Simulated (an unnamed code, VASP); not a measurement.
## Ge: VASP beside the unnamed code

The input INCAR:

```
AGGAC = 0.0 ; ALDAC = 0.0
ALGO = Normal ; EDIFF = 1E-6
EDIFFG = -0.01 ; ENCUT = 600
GGA = PE ; IBRION = 2
ISIF = 3 ; ISMEAR = -1
LASPH = True ; LCHARG = False
LREAL = False ; LWAVE = False
NELM = 60 ; NSW = 60
PREC = Accurate ; SIGMA = 0.05
```

Contents of KPOINTS:

```
k-points
0
Gamma
  8 8 8
```

The input POSCAR:

```
Ge
1.0
    0.0000000000      2.8289100000      2.8289100000
    2.8289100000      0.0000000000      2.8289100000
    2.8289100000      2.8289100000      0.0000000000
Ge
2
Direct
    0.7500000000      0.7500000000      0.7500000000
    0.5000000000      0.5000000000      0.5000000000
```

input.yaml

```yaml
crystal:
  lattice:
    - [0.0, 2.82891, 2.82891]
    - [2.82891, 0.0, 2.82891]
    - [2.82891, 2.82891, 0.0]
  atoms:
    - { symbol: Ge, position: [0.75, 0.75, 0.75] }
    - { symbol: Ge, position: [0.5, 0.5, 0.5] }
hamiltonian:
  xc: { exchange: pbe, correlation: none }
  pseudopotentials: { kind: paw }
kpoints:
  mp_grid: { grid: [8, 8, 8] }
scf:
  occupations: { method: fermi_dirac, width: 0.05 }
output:
  forces: true
  stress: true
relax:
  f_tol: 0.01
  max_steps: 40
  cell: { stress_tol: 0.05 }
```

Alike in both runs: task relaxation of cell and atoms; functional PBE exchange alone; k mesh 8 × 8 × 8; occupations fermi-dirac, width 0.05 eV; no spin polarisation.

|  | VASP | unnamed code |
| --- | --- | --- |
| version | VASP 6.6.1 | unnamed code |
| potentials or method | VASP PAW PBE potentials, release 64 (Ge_d) | unnamed-code PAW |
| plane-wave cutoff (eV) | 600 | 420 |
| valence electrons in the cell | 28 | 28 |

VASP gave:

```
relaxed volume (Å³/atom)                                     : 28.70
relaxed cell length with the largest relative difference (Å) : 4.330
```

Q: What did the unnamed code give for the same quantities?

A: Relaxed volume (Å³/atom): 28.75; relaxed cell length with the largest relative difference (Å): 4.332.

VASP's potentials were made for PBE, not for PBE exchange alone.

Noted on VASP's run: the volume moved by over 15 %. Noted on the unnamed code's run: the volume moved by over 15 %; the plane-wave basis is chosen anew once the cell has moved, so the energies of steps on either side of that aren't comparable.

Time and hardware:

- unnamed code: 5.8 s of wall time on 2 threads of an Arm Neoverse V1, started by `dft run input.yaml --threads 2 --pin off --max-ram 5120MiB --backend cpu --events-out ev --progress --plain --runs-dir out`.

Each time is that of a single run on a host shared with other jobs, which can slow it. The unnamed code's time covers its whole relaxation, of 8 steps. The unnamed code was a development build. These times show the scale of the cost.
